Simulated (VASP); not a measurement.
Write the native input for VASP 6.6.1 that does the following.

```yaml
Task: single point
Functional: PBE
Potentials_or_basis: VASP PAW PBE potentials, release 64 (Ni)
Cutoff: 520 eV
k_mesh: 8 × 8 × 1
Occupations: fermi-dirac, width 0.1 eV
Spin: no spin polarisation
Hubbard_terms: Ni d U = 3.0 eV
Dipole_correction: no
Further_INCAR_settings: ALGO = Normal; EDIFF = 1e-06; NBANDS = 28; NELMDL = -8
```

The structure of Ni lies in POSCAR:

```
Ni
1.0
    2.4890160000      0.0000000000      0.0000000000
   -1.2445080000      2.1555510000      0.0000000000
    0.0000000000      0.0000000000     19.0968190000
Ni
4
Direct
    0.0000000000      0.0000000000      0.3414020000
    0.3333330000      0.6666670000      0.4479500000
    0.6666670000      0.3333330000      0.5532630000
    0.0000000000      0.0000000000      0.6590170000
```

One way to write it, as run:

INCAR

```
SYSTEM = Ni
PREC     = Accurate       ! precision mode
ENCUT    = 520            ! plane-wave cutoff, eV
EDIFF    = 1E-6           ! SCF threshold, eV
ISMEAR   = -1             ! smearing method
SIGMA    = 0.1            ! smearing width, eV
LREAL    = .False.        ! projectors in reciprocal space
LASPH    = .True.         ! aspherical terms in the spheres
NELM     = 200            ! most SCF steps
ALGO     = Normal         ! electronic algorithm
ISIF     = 2              ! what is computed and relaxed
LWAVE    = .False.        ! write WAVECAR
LCHARG   = .False.        ! write CHGCAR
LMAXMIX  = 4              ! l up to which the mixer works
LDAU     = .True.         ! DFT+U
LDAUTYPE = 2            
LDAUL    = 2              ! shell
LDAUU    = 3              ! U, eV
LDAUJ    = 0            
LDAUPRINT= 1            
GGA      = PE             ! functional
NBANDS   = 28             ! bands
GGA_COMPAT= .False.      
NELMDL   = -8
```

KPOINTS

```
regular mesh
0
Gamma
  8 8 1
  0 0 0
```

Potentials or basis: VASP PAW PBE potentials, release 64 (Ni).

The run is started by

```bash
$ cat potpaw_PBE.64/Ni/POTCAR > POTCAR
$ mpirun -np 1 vasp_std > vasp.out
```

Results of the run:

```json
{"Largest force": "0.346 eV/Å", "Band gap on the k mesh": "zero (bands 20 and 21 overlap by 0.70 eV)"}
```

Caveat: the k points lie up to 0.36 Å⁻¹ apart, too coarse for converged energies and pressures of a metal; the run has no spin polarisation; U without spin polarisation on a metal has little footing; the U is typed as a test and isn't derived for this compound.

It took 65 s on 1 thread of Intel(R) Xeon(R) Platinum 8375C CPU @ 2.90GHz (Ice Lake), with other jobs on the host, peak memory 0.22 GiB.
